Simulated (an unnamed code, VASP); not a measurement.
**Two plane-wave programs on Ni**

File INCAR:

```
SYSTEM = Ni
PREC = Accurate ; ENCUT = 600
EDIFF = 1E-6 ; ISMEAR = -1
SIGMA = 0.1 ; LREAL = .False.
LASPH = .True. ; NELM = 120
ALGO = Normal ; ISIF = 2
LWAVE = .False. ; LCHARG = .False.
GGA = RP ; NBANDS = 17
GGA_COMPAT = .False.
```

Contents of KPOINTS:

```
Automatic mesh
0
Gamma
  12 12 12
  0 0 0
```

The input POSCAR:

```
Ni
1.0
    0.0000000000      2.5454952125      2.5454952125
    2.5454952125      0.0000000000      2.5454952125
    2.5454952125      2.5454952125      0.0000000000
Ni
2
Direct
    0.1250000000      0.1250000000      0.1250000000
    0.8750000000      0.8750000000      0.8750000000
```

Input for the unnamed code:

```yaml
crystal:
  lattice:
    - [0.0, 2.5454952125, 2.5454952125]
    - [2.5454952125, 0.0, 2.5454952125]
    - [2.5454952125, 2.5454952125, 0.0]
  atoms:
    - { symbol: Ni, position: [0.125, 0.125, 0.125] }
    - { symbol: Ni, position: [0.875, 0.875, 0.875] }
hamiltonian:
  xc: rpbe
  pseudopotentials:
    kind: paw
    paw:
      Ni: "pseudopotentials/Ni.paw"
basis:
  ecutwfc: 420
  fft_grid_basis: typed
kpoints:
  mp_grid: { grid: [12, 12, 12], shift: [0, 0, 0] }
magnetization:
  spin_polarized: false
scf:
  occupations: { method: fermi_dirac, width: 0.1 }
  lower_state_search: "off"
output:
  stress: true
  write_density: true
  write_potential: true
  elf: true
  volumetric_format: npy
```

Alike in both runs: task single point; functional RPBE; k mesh 12 × 12 × 12; occupations fermi-dirac, width 0.1 eV; no spin polarisation.

```csv
,VASP,unnamed code
version,VASP 6.6.1,unnamed code
potentials or method,"VASP PAW PBE potentials, release 64 (Ni)","plane waves (420 eV) with PAW, scalar-relativistic"
plane-wave cutoff (eV),600,420
valence electrons in the cell,20,36
```

|  | VASP | unnamed code | unnamed code less VASP |
| --- | --- | --- | --- |
| pressure (GPa) | 3.6 | 3.6 | -0.01 |

VASP's potentials were made for PBE, not for RPBE. The functional is the same, so the differences come from potentials, cutoffs and numerics. VASP's potentials hold 20 valence electrons a cell and the unnamed code's 36, so a difference there can come from the potentials and not from the codes.

How long it took:

- unnamed code: 3.1 s of wall time on 2 threads of an Arm Neoverse N1.

Each time is that of a single run on a host shared with other jobs, which can slow it. A time includes anything else that the run computed. The unnamed code was a development build.
